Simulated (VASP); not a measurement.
A run of VASP 6.6.1 is set up as follows.

INCAR

```
SYSTEM = Ba
ALGO = Normal
EDIFF = 1E-6
EDIFFG = -0.03
ENCUT = 600
GGA = PS
IBRION = 2
ISIF = 8
ISMEAR = -1
LASPH = .TRUE.
LCHARG = .FALSE.
LREAL = .FALSE.
LWAVE = .FALSE.
NELM = 60
NSW = 80
PREC = Accurate
SIGMA = 0.1
```

KPOINTS

```
k-points
0
G
  6 6 6
  0 0 0
```

The input POSCAR:

```
Ba
1.0
   -2.5065000000      2.5065000000      2.5065000000
    2.5065000000     -2.5065000000      2.5065000000
    2.5065000000      2.5065000000     -2.5065000000
Ba
1
Direct
    0.0000000000      0.0000000000      0.0000000000
```

Potentials or basis: VASP PAW PBE potentials, release 64 (Ba_sv).

The run is started by

```bash
$ cat potpaw_PBE.64/Ba_sv/POTCAR > POTCAR
$ mpirun -np 1 vasp_std > vasp.out
```

Q: Estimate the relaxed cell.

A: a = 4.249 Å, b = 4.249 Å, c = 4.249 Å, α = 109.47°, β = 109.47°, γ = 109.47°.

Q: What does it give for the space group after relaxing (to 0.1 Å)?

A: Im-3m (No. 229).

Q: What does it give for the relaxed volume?

A: 59.03 Å³/atom.

Q: What does it give for the band gap on the k mesh?

A: Zero (bands 5 and 6 overlap by 0.71 eV).

Step by step:
| step | energy change (eV) | largest force (eV/Å) | pressure (GPa) | volume (Å³) |
| --- | --- | --- | --- | --- |
| 1 | 0.0000 | 0.0000 | -0.54 | 62.99 |
| 2 | -0.0051 | 0.0000 | -0.31 | 61.07 |
| 3 | -0.0067 | 0.0000 | 0.10 | 58.43 |
| 4 | -0.0069 | 0.0000 | 0.02 | 59.03 |

Caveat: the PAW data sets were made with another functional, which shifts forces and pressure a little; spin-orbit coupling is left out, which moves the levels of the heavy elements.

The PBEsol cell relaxation behind this needed 18 s of wall time on one MPI rank of virtual AMD Turin. The host was shared, so the time is rough.
